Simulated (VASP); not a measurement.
# AlCo (P4/mmm) in VASP: further runs

The runs below take AlCo through single point, with PBEsol.

Everything below comes from runs of VASP 6.6.1. Logs are shortened: lines on timing, memory, paths and dates and some standing lists are left out, and cuts for length are marked.

### Step 1. The cell of the first run

It takes space group P4/mmm (No. 123, tetragonal). The conventional cell has a = 2.752 Å, b = 2.752 Å, c = 2.823 Å, α = 90.00°, β = 90.00°, γ = 90.00°. Al (site symmetry 4/mmm) has 8 Co at 2.40 Å and 6 Al at 2.75 to 2.82 Å within 3.2 Å. Within 3.2 Å of Co (site symmetry 4/mmm) lie 8 Al at 2.40 Å and 6 Co at 2.75 to 2.82 Å.

### Step 2. Single point, PBEsol (strain -0.025 along x and y, +0.000 along z)

Input file INCAR:

```
SYSTEM = AlCo
ALGO = Fast ; EDIFF = 1E-6
ENCUT = 520 ; GGA = PS
ISIF = 2 ; ISMEAR = 0
LASPH = .TRUE. ; LCHARG = .FALSE.
LREAL = .FALSE. ; LWAVE = .FALSE.
NBANDS = 13 ; NELM = 100
PREC = Accurate ; SIGMA = 0.15
```

Input file KPOINTS:

```
k-points
0
G
  22 22 22
  0 0 0
```

Input file POSCAR:

```
AlCo
1.0
    2.7520208976      0.0000000000      0.0000000000
    0.0000000000      2.7520208976      0.0000000000
    0.0000000000      0.0000000000      2.8225855360
Al Co
1 1
Direct
    0.0000000000      0.0000000000      0.0000000000
    0.5000000000      0.5000000000      0.5000000000
```

Potentials or basis: VASP PAW PBE potentials, release 64 (Al, Co).

The run is started by

```console
$ cat potpaw_PBE.64/Al/POTCAR potpaw_PBE.64/Co/POTCAR > POTCAR
$ mpirun -np 1 vasp_std > vasp.out
```

OUTCAR:

```text
SYSTEM = AlCo
   EDIFF = 1E-6
   ENCUT = 520
   GGA = PS
   ISIF = 2
   ISMEAR = 0
   LASPH = .TRUE.
   LREAL = .FALSE.
   NELM = 100
   PREC = Accurate

 ion  position               nearest neighbor table
   1  0.000  0.000  0.000-   2 2.40   2 2.40   2 2.40   2 2.40   2 2.40   2 2.40   2 2.40   2 2.40

   2  0.500  0.500  0.500-   1 2.40   1 2.40   1 2.40   1 2.40   1 2.40   1 2.40   1 2.40   1 2.40

  LATTYP: Found a simple tetragonal cell.
 ALAT       =     2.7520208976
 C/A-ratio  =     1.0256410256

  Lattice vectors:

 A1 = (   2.7520208976,   0.0000000000,   0.0000000000)
 A2 = (   0.0000000000,   2.7520208976,   0.0000000000)
 A3 = (   0.0000000000,   0.0000000000,   2.8225855360)

Analysis of symmetry for initial positions (statically):
=====================================================================
 Subroutine PRICEL returns:
 Original cell was already a primitive cell.

 Routine SETGRP: Setting up the symmetry group for a
 simple tetragonal supercell.

 Subroutine GETGRP returns: Found 16 space group operations
 (whereof 16 operations were pure point group operations)
 out of a pool of 16 trial point group operations.

The static configuration has the point symmetry D_4h.

Analysis of symmetry for dynamics (positions and initial velocities):
=====================================================================
 Subroutine PRICEL returns:
 Original cell was already a primitive cell.

 Routine SETGRP: Setting up the symmetry group for a
 simple tetragonal supercell.

 Subroutine GETGRP returns: Found 16 space group operations
 (whereof 16 operations were pure point group operations)
 out of a pool of 16 trial point group operations.

The dynamic configuration has the point symmetry D_4h.

 Subroutine INISYM returns: Found 16 space group operations
 (whereof 16 operations are pure point group operations),
 and found     1 'primitive' translations

----------------------------------------------------------------------------------------

                                     Primitive cell

  volume of cell :      21.3772

  direct lattice vectors                    reciprocal lattice vectors
     2.752020898  0.000000000  0.000000000     0.363369334  0.000000000  0.000000000
     0.000000000  2.752020898  0.000000000     0.000000000  0.363369334  0.000000000
     0.000000000  0.000000000  2.822585536     0.000000000  0.000000000  0.354285100

  length of vectors
     2.752020898  2.752020898  2.822585536     0.363369334  0.363369334  0.354285100

  position of ions in fractional coordinates (direct lattice)
     0.000000000  0.000000000  0.000000000
     0.500000000  0.500000000  0.500000000

  ion indices of the primitive-cell ions
   primitive index   ion index
                 1           1
                 2           2

----------------------------------------------------------------------------------------

 KPOINTS: k-points

Automatic generation of k-mesh.
 Grid dimensions read from file:
 generate k-points for:   22   22   22

 Generating k-lattice:

  Cartesian coordinates                     Fractional coordinates (reciprocal lattice)
     0.016516788  0.000000000  0.000000000     0.045454545  0.000000000  0.000000000
     0.000000000  0.016516788  0.000000000     0.000000000  0.045454545  0.000000000
     0.000000000  0.000000000  0.016103868     0.000000000  0.000000000  0.045454545

  Length of vectors
     0.016516788  0.016516788  0.016103868

  Shift w.r.t. Gamma in fractional coordinates (k-lattice)
     0.000000000  0.000000000  0.000000000

 Subroutine IBZKPT returns following result:
 ===========================================

 Found    936 irreducible k-points:

 Following reciprocal coordinates:
            Coordinates               Weight
  0.000000  0.000000  0.000000      1.000000
  0.045455  0.000000  0.000000      4.000000
  0.090909  0.000000  0.000000      4.000000
  0.136364  0.000000  0.000000      4.000000
  0.181818  0.000000  0.000000      4.000000
  0.227273  0.000000  0.000000      4.000000
[... 16 lines left out ...]
  0.500000  0.045455  0.000000      4.000000
  0.090909  0.090909  0.000000      4.000000
 [... further k-points ...]
   k-points           NKPTS =    936   k-points in BZ     NKDIM =    936   number of bands    NBANDS=     13
   number of dos      NEDOS =    301   number of ions     NIONS =      2
   total plane-waves  NPLWV =   9600
   dimension x,y,z NGX =    20 NGY =   20 NGZ =   24
   dimension x,y,z NGXF=    40 NGYF=   40 NGZF=   48
   ions per type =               1   1
   NGX,Y,Z   is equivalent  to a cutoff of  12.08, 12.08, 14.14 a.u.
   NGXF,Y,Z  is equivalent  to a cutoff of  24.16, 24.16, 28.27 a.u.
 SYSTEM =  AlCo
   PREC   = accura    normal or accurate (medium, high low for compatibility)
   ISTART =      0    job   : 0-new  1-cont  2-samecut
   ICHARG =      2    charge: 1-file 2-atom 10-const
   ISPIN  =      1    spin polarized calculation?
   LNONCOLLINEAR =      F non collinear calculations
   LSORBIT =      F    spin-orbit coupling
   LASPH  =      T    aspherical Exc in radial PAW
   ENCUT  =  520.0 eV  38.22 Ry    6.18 a.u.   5.12  5.12  5.25*2*pi/ulx,y,z
   NELM   =    100;   NELMIN=  2; NELMDL= -5     # of ELM steps
   EDIFF  = 0.1E-05   stopping-criterion for ELM
   LREAL  =      F    real-space projection
   EDIFFG = 0.1E-04   stopping-criterion for IOM
   NSW    =      0    number of steps for IOM
   IBRION =     -1    ionic relax: 0-MD 1-quasi-New 2-CG
   NFREE  =      0    steps in history (QN), initial steepest desc. (CG)
   ISIF   =      2    stress and relaxation
   ISYM   =      2    0-nonsym 1-usesym 2-fastsym
   POTIM  = 0.5000    time-step for ionic-motion
   TEBEG  =    0.0;   TEEND  =   0.0 temperature during run
   PSTRESS=    0.0 pullay stress
   NELECT =      12.0000    total number of electrons
   NUPDOWN=      -1.0000    fix difference up-down
   EMIN   =  10.00;   EMAX   =-10.00  energy-range for DOS
   EFERMI =   0.00;   METHOD = LEGACY
   ISMEAR =     0;   SIGMA  =   0.15  broadening in eV -4-tet -1-fermi 0-gaus
   EFERMI_NEDOS =   21; number of points for ismear=-14 and -15
   IALGO  =     68    algorithm
   IMIX   =      4    mixing-type and parameters
     AMIX     =   0.40;   BMIX     =  1.00
     AMIX_MAG =   1.60;   BMIX_MAG =  1.00
  volume/ion in A,a.u.               =      10.69        72.13
  Fermi-wavevector in a.u.,A,eV,Ry     =   1.350470  2.552019 24.813900  1.823770
  Thomas-Fermi vector in A             =   2.477972
   LORBIT       =      0    0 simple, 1 ext, 2 COOP (PROOUT), +10 PAW based schemes
   GGA     = PS    functional components
   LHFCALC =     F    Hartree Fock is set to
   AEXX    =    0.0000 exact exchange contribution
   IVDW    =     0    specifies the selected vdW correction
   LEPSILON=     F    determine dielectric tensor
   LRPA    =     F    only Hartree local field effects (RPA)
 non-spin polarized calculation
 RMM-DIIS sequential band-by-band and
 Gauss-broadening in eV      SIGMA  =   0.15
  energy-cutoff  :      520.00
  volume of cell :       21.38
 maximum number of plane-waves:       595
   NGX = 11   NGY = 11   NGZ = 11

 number of electron      12.0000007 magnetization

 Free energy of the ion-electron system (eV)
  ---------------------------------------------------
  ext. energy  EPLUGINS =         0.00000000
  ---------------------------------------------------
  free energy    TOTEN  =       -13.04329979 eV

  energy without entropy =      -13.03459905  energy(sigma->0) =      -13.03894942

 E-fermi :  11.5202     XC(G=0): -12.7804

 val. band max:       11.5179444024   @ k =   0.5000   0.4091   0.0909
 cond. band min:      11.5216639517   @ k =   0.5000   0.2273   0.5000
 fundamental gap:      0.0037195493
 Fermi energy:        11.5201737050

 k-point     1 :       0.0000    0.0000    0.0000
  band No.  band energies     occupation
      1      -0.0693      2.00000
      2       8.1650      2.00000
      3       8.2144      2.00000
      4      10.6052      2.00000
      5      10.6052      2.00000
      6      10.7090      2.00000
      7      17.2869      0.00000
      8      18.2558      0.00000
      9      18.2558      0.00000
     10      20.5280      0.00000
     11      20.7226      0.00000
     12      28.3146      0.00000
     13      33.9585      0.00000

 k-point     2 :       0.0455    0.0000    0.0000
  band No.  band energies     occupation
      1      -0.0271      2.00000
      2       8.1743      2.00000
      3       8.2175      2.00000
      4      10.5780      2.00000
      5      10.6080      2.00000
      6      10.6852      2.00000
      7      17.3485      0.00000
      8      17.7512      0.00000
      9      18.3138      0.00000
     10      20.5529      0.00000
     11      21.1594      0.00000
     12      28.4510      0.00000
     13      33.3579      0.00000

 k-point     3 :       0.0909    0.0000    0.0000
  band No.  band energies     occupation
      1       0.0993      2.00000
      2       8.1866      2.00000
      3       8.2369      2.00000
      4      10.5003      2.00000
      5      10.6160      2.00000
      6      10.6170      2.00000
      7      16.7659      0.00000
      8      17.5294      0.00000
      9      18.4849      0.00000
     10      20.5355      0.00000
     11      22.0299      0.00000
     12      28.8666      0.00000
     13      32.2560      0.00000
[... 305 lines left out ...]
 k-point    23 :       0.5000    0.0455    0.0000
  band No.  band energies     occupation
      1       4.5723      2.00000
      2       4.6339      2.00000
      3       8.8835      2.00000
      4       9.5380      2.00000
      5       9.7198      2.00000
      6      10.7205      2.00000
      7      11.8456      0.00215
      8      19.9514      0.00000
      9      22.1009      0.00000
     10      22.5355      0.00000
     11      23.7032      0.00000
     12      24.3322      0.00000
     13      27.8578      0.00000

 k-point    24 :       0.0909    0.0909    0.0000
  band No.  band energies     occupation
      1       0.2669      2.00000
      2       8.2367      2.00000
      3       8.2371      2.00000
      4      10.4858      2.00000
      5      10.5156      2.00000
      6      10.5395      2.00000
      7      16.6516      0.00000
      8      17.3059      0.00000
      9      17.7690      0.00000
     10      21.1255      0.00000
     11      22.8526      0.00000
     12      29.3395      0.00000
     13      31.2742      0.00000

 [... further k-points ...]
[... 5 lines left out ...]
  --------------------------------------------------------------------------------------
  -------------------------------------------------------------------------------------
  Total        1.6086862      1.6086862      0.9958267      0.0000000     -0.0000000      0.0000000
  in kB      120.5678037    120.5678037     74.6352139      0.0000000     -0.0000000      0.0000000
  external PRESSURE =     105.2569404 kB  Pullay stress =       0.0000000 kB

 VOLUME and BASIS-vectors are now :
 -----------------------------------------------------------------------------
  energy-cutoff  :      520.00
  volume of cell :       21.38
      direct lattice vectors                 reciprocal lattice vectors
     2.752020898  0.000000000  0.000000000     0.363369334  0.000000000  0.000000000
     0.000000000  2.752020898  0.000000000     0.000000000  0.363369334  0.000000000
     0.000000000  0.000000000  2.822585536     0.000000000  0.000000000  0.354285100

 POSITION                                       TOTAL-FORCE (eV/Angst)
 -----------------------------------------------------------------------------------
      0.00000      0.00000      0.00000         0.000000      0.000000      0.000000
      1.37601      1.37601      1.41129         0.000000      0.000000      0.000000
 -----------------------------------------------------------------------------------
    total drift:                               -0.000000      0.000000      0.000000

  FREE ENERGIE OF THE ION-ELECTRON SYSTEM (eV)
  ---------------------------------------------------
  free  energy   TOTEN  =       -13.0432997913 eV

  energy  without entropy=      -13.0345990479  energy(sigma->0) =      -13.03894942
```

Wall time 4.1 min (1 thread of Intel Xeon 8259CL, shared host); peak memory 0.37 GiB.

Results:

```yaml
Free_energy: -13.0433 eV
Pressure: 10.5 GPa
Band_gap_on_the_k_mesh: zero (bands 6 and 7 overlap by 2.61 eV)
```

Stress tensor (GPa, compression positive):
```
12.06  0.00  0.00
 0.00 12.06  0.00
 0.00  0.00  7.46
```

Levels at points of the mesh, in eV from the Fermi level:
```tsv
k point	band 4	band 5	band 6	band 7	band 8	band 9
(0.00, 0.00, 0.00)	-0.91	-0.91	-0.81	5.77	6.74	6.74
(0.50, 0.00, 0.00)	-1.99	-1.78	-0.78	0.33	8.52	10.51
(0.50, 0.50, 0.00)	-2.68	-1.74	-1.74	-0.18	2.85	4.19
(0.00, 0.00, 0.50)	-1.80	-1.80	-0.70	0.07	8.54	11.32
(0.50, 0.00, 0.50)	-2.79	-1.60	-1.58	-0.28	2.61	3.93
(0.50, 0.50, 0.50)	-0.25	-0.15	2.33	2.44	2.44	4.94
```

Caveat: the cell differs from its parent crystal (strain -0.025 along x and y, +0.000 along z); the cell stands under pressure; the PAW data sets were made with another functional, which shifts forces and pressure a little; the run has no spin polarisation.

### Step 3. Single point, PBEsol (strain +0.000 along x and y, +0.050 along z)

Input file INCAR:

```
SYSTEM = AlCo
PREC     = Accurate       ! precision mode
ENCUT    = 520            ! plane-wave cutoff, eV
EDIFF    = 1E-7           ! SCF threshold, eV
ISMEAR   = 0              ! smearing method
SIGMA    = 0.15           ! smearing width, eV
LREAL    = .False.        ! projectors in reciprocal space
LASPH    = .True.         ! aspherical terms in the spheres
NELM     = 80             ! most SCF steps
ALGO     = Fast           ! electronic algorithm
ISIF     = 2              ! what is computed and relaxed
LWAVE    = .False.        ! write WAVECAR
LCHARG   = .True.         ! write CHGCAR
GGA      = PS             ! functional
LELF     = .True.         ! ELF
LVHAR    = .True.       
NBANDS   = 13             ! bands
```

Input file KPOINTS:

```
regular mesh
0
Gamma
  22 22 22
  0 0 0
```

Input file POSCAR:

```
AlCo
1.0
    2.8225855360      0.0000000000      0.0000000000
    0.0000000000      2.8225855360      0.0000000000
    0.0000000000      0.0000000000      2.9637148128
Al Co
1 1
Direct
    0.0000000000      0.0000000000      0.0000000000
    0.5000000000      0.5000000000      0.5000000000
```

Potentials or basis: VASP PAW PBE potentials, release 64 (Al, Co).

The run is started by

```console
$ cat potpaw_PBE.64/Al/POTCAR potpaw_PBE.64/Co/POTCAR > POTCAR
$ mpirun -np 1 vasp_std > vasp.out
```

It took 5.4 min on 1 thread of Intel Xeon 8259CL, shared host; peak memory 0.41 GiB.

The run converged. Its results:

| Quantity | Value |
| --- | --- |
| Free energy | -13.0416 eV |
| Pressure | -8.1 GPa |
| Band gap on the k mesh | zero (bands 6 and 7 overlap by 2.58 eV) |

Stress tensor (GPa, compression positive):
```
 -6.33   0.00   0.00
  0.00  -6.33   0.00
  0.00   0.00 -11.79
```

Levels at points of the mesh, in eV from the Fermi level:
```csv
k point,band 2,band 3,band 4,band 5,band 6,band 7,band 8,band 9,band 10,band 11
"(0.00, 0.00, 0.00)",-2.84,-2.77,-0.75,-0.75,-0.59,4.82,6.54,6.54,8.49,8.92
"(0.50, 0.00, 0.00)",-6.39,-2.21,-1.78,-1.44,-0.63,0.38,8.41,9.56,10.82,11.15
"(0.50, 0.50, 0.00)",-2.84,-2.32,-2.32,-1.51,-1.51,-0.06,2.73,3.76,11.86,14.94
"(0.00, 0.00, 0.50)",-6.55,-2.29,-1.46,-1.46,-0.51,-0.03,8.49,11.01,11.01,11.67
"(0.50, 0.00, 0.50)",-2.95,-2.78,-2.50,-1.29,-1.25,-0.22,2.30,3.32,13.04,15.88
"(0.50, 0.50, 0.50)",-3.74,-3.73,-0.21,-0.04,2.35,2.52,2.52,4.06,5.16,5.16
```

Caveat: the cell differs from its parent crystal (strain +0.000 along x and y, +0.050 along z); the cell stands under tension; the PAW data sets were made with another functional, which shifts forces and pressure a little; the run has no spin polarisation. Spin polarisation is off, so any magnetic state and its effect on volume and gap are missing.

### Step 4. Single point, PBEsol (strain +0.050 along x and y, +0.000 along z)

Input file INCAR:

```
SYSTEM = AlCo
ALGO = Fast
EDIFF = 1E-6
ENCUT = 520
GGA = PS
ISIF = 2
ISMEAR = 0
LASPH = .TRUE.
LCHARG = .FALSE.
LREAL = .FALSE.
LWAVE = .FALSE.
NBANDS = 13
NELM = 100
PREC = Accurate
SIGMA = 0.15
```

Input file KPOINTS:

```
k-points
0
G
  22 22 22
  0 0 0
```

Input file POSCAR:

```
AlCo
1.0
    2.9637148128      0.0000000000      0.0000000000
    0.0000000000      2.9637148128      0.0000000000
    0.0000000000      0.0000000000      2.8225855360
Al Co
1 1
Direct
    0.0000000000      0.0000000000      0.0000000000
    0.5000000000      0.5000000000      0.5000000000
```

The run is started by

```console
$ cat potpaw_PBE.64/Al/POTCAR potpaw_PBE.64/Co/POTCAR > POTCAR
$ mpirun -np 1 vasp_std > vasp.out
```

Run time: 5.3 min. Hardware: 1 thread of Intel Xeon 8259CL, shared host; peak memory 0.42 GiB.

It converged, with:

- Free energy: -12.9498 eV
- Pressure: -15.0 GPa
- Band gap on the k mesh: zero (bands 6 and 7 overlap by 2.66 eV)

Stress tensor (GPa, compression positive):
```
-17.46   0.00   0.00
  0.00 -17.46   0.00
  0.00   0.00  -9.94
```

Levels at points of the mesh, in eV from the Fermi level:
```csv
k point,band 2,band 3,band 4,band 5,band 6,band 7,band 8,band 9,band 10,band 11
"(0.00, 0.00, 0.00)",-2.66,-2.59,-0.79,-0.60,-0.60,5.14,5.14,6.86,8.36,8.60
"(0.50, 0.00, 0.00)",-6.28,-2.12,-1.60,-1.26,-0.52,0.06,8.31,9.69,10.40,11.31
"(0.50, 0.50, 0.00)",-2.82,-2.66,-2.66,-1.10,-1.10,-0.26,1.97,2.90,12.86,15.84
"(0.00, 0.00, 0.50)",-6.10,-2.04,-1.56,-1.56,-0.65,0.47,8.41,9.85,9.85,10.89
"(0.50, 0.00, 0.50)",-2.72,-2.49,-2.20,-1.36,-1.33,-0.13,2.44,3.31,11.69,14.74
"(0.50, 0.50, 0.50)",-3.53,-3.53,-0.22,-0.05,2.39,2.39,2.54,3.60,4.71,5.25
```

Caveat: the cell differs from its parent crystal (strain +0.050 along x and y, +0.000 along z); the cell stands under tension; the PAW data sets were made with another functional, which shifts forces and pressure a little; the run has no spin polarisation. Spin polarisation is off, so any magnetic state and its effect on volume and gap are missing.

### Step 5. Summary

```csv
cell,further INCAR settings,gap on the mesh (eV),pressure (GPa)
"a = 2.752, b = 2.752, c = 2.823 Å, 2 atoms",ALGO = Fast; EDIFF = 1e-06; NBANDS = 13,none,10.5
"a = 2.823, b = 2.823, c = 2.964 Å, 2 atoms",ALGO = Fast; EDIFF = 1e-07; NBANDS = 13,none,-8.1
"a = 2.964, b = 2.964, c = 2.823 Å, 2 atoms",ALGO = Fast; EDIFF = 1e-06; NBANDS = 13,none,-15.0
```

Alike in all rows: task single point; level PBEsol; potentials or basis VASP PAW PBE potentials, release 64 (Al, Co); no spin polarisation; k mesh 22 × 22 × 22; cutoff (eV) 520; smearing gaussian 0.15 eV.

Caveats: the PAW data sets were made with another functional, which shifts forces and pressure a little; the run has no spin polarisation; the cell stands under tension (at least some runs); the cell stands under pressure (at least some runs).

Absolute energies hang on the potentials; compare differences alone.
